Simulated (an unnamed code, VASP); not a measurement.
## One calculation of LiTaO2, two programs

Contents of INCAR:

```
ALGO = Normal
EDIFF = 1E-6
EDIFFG = -0.04
ENCUT = 600
GGA = PE
IBRION = 2
ISIF = 3
ISMEAR = 0
LASPH = True
LCHARG = False
LREAL = False
LWAVE = False
NELM = 80
NSW = 90
PREC = Accurate
SIGMA = 0.1
```

Contents of KPOINTS:

```
k-points
0
Gamma
  6 6 4
```

The input POSCAR:

```
LiTaO2
1.0
    3.3102849000      0.0000000000      0.0000000000
   -1.6551424500      2.8667908200      0.0000000000
    0.0000000000      0.0000000000      5.2627886900
Li Ta O
1 1 2
Direct
    0.0000000000      0.0000000000      0.5000000000
    0.0000000000      0.0000000000      0.0000000000
    0.3333333300      0.6666666700      0.0000000000
    0.6666666700      0.3333333300      0.0000000000
```

Input for the unnamed code:

```yaml
crystal:
  lattice:
    - [3.3102849, 0.0, 0.0]
    - [-1.65514245, 2.86679082, 0.0]
    - [0.0, 0.0, 5.26278869]
  atoms:
    - { symbol: Li, position: [0.0, 0.0, 0.5] }
    - { symbol: Ta, position: [0.0, 0.0, 0.0] }
    - { symbol: O, position: [0.33333333, 0.66666667, 0.0] }
    - { symbol: O, position: [0.66666667, 0.33333333, 0.0] }
basis:
  ecutwfc: 420
kpoints:
  mp_grid: { grid: [6, 6, 4] }
hamiltonian:
  xc: pbe
scf:
  occupations: { method: gaussian, width: 0.1 }
  lower_state_search: "off"
output:
  forces: true
  stress: true
  eigenvalues: true
relax:
  adjacent_minimum: "off"
  f_tol: 0.04
  max_steps: 70
  cell: { stress_tol: 0.4 }
```

Alike in both runs: task relaxation of cell and atoms; functional PBE; k mesh 6 × 6 × 4; occupations gaussian, width 0.1 eV; no spin polarisation.

|  | VASP | unnamed code |
| --- | --- | --- |
| version | VASP 6.6.1 | unnamed code |
| potentials or method | VASP PAW PBE potentials, release 64 (Li_sv, Ta_pv, O), cutoff 600 eV | scalar-relativistic, plane waves, PAW |
| valence electrons in the cell | 26 | 28 |

|  | VASP | unnamed code | unnamed code less VASP |
| --- | --- | --- | --- |
| gap on the k mesh at the Fermi level, each at its own relaxed structure (eV) | none | none | - |
| relaxed volume (Å³/atom) | 16.84 | 16.87 | +0.025 |
| relaxed cell length with the largest relative difference (Å) | 5.697 | 5.710 | +0.0129 |

A gap of «none» marks a metal or a gap that the smearing closes. VASP's potentials hold 26 valence electrons a cell and the unnamed code's 28, so a difference there can come from the potentials and not from the codes.

The k mesh is coarse, so the values compare programs but aren't converged. Spin-orbit coupling is off throughout. Noted on VASP's run: the cutoff is short for stress, so the pressure is rough; the volume moved by over 15 %.

Time and hardware:

- unnamed code: 24 s of wall time on 1 thread of an Intel Xeon Platinum 8259CL (Skylake/Cascade Lake), started by `dft run input.yaml --threads 1 --pin off --max-ram 2560MiB --backend cpu --events-out ev --progress --plain --runs-dir out`.

Each time is that of a single run on a shared host, so it is rough. The unnamed code's time covers its whole relaxation, of 9 steps. The unnamed code was a development build.
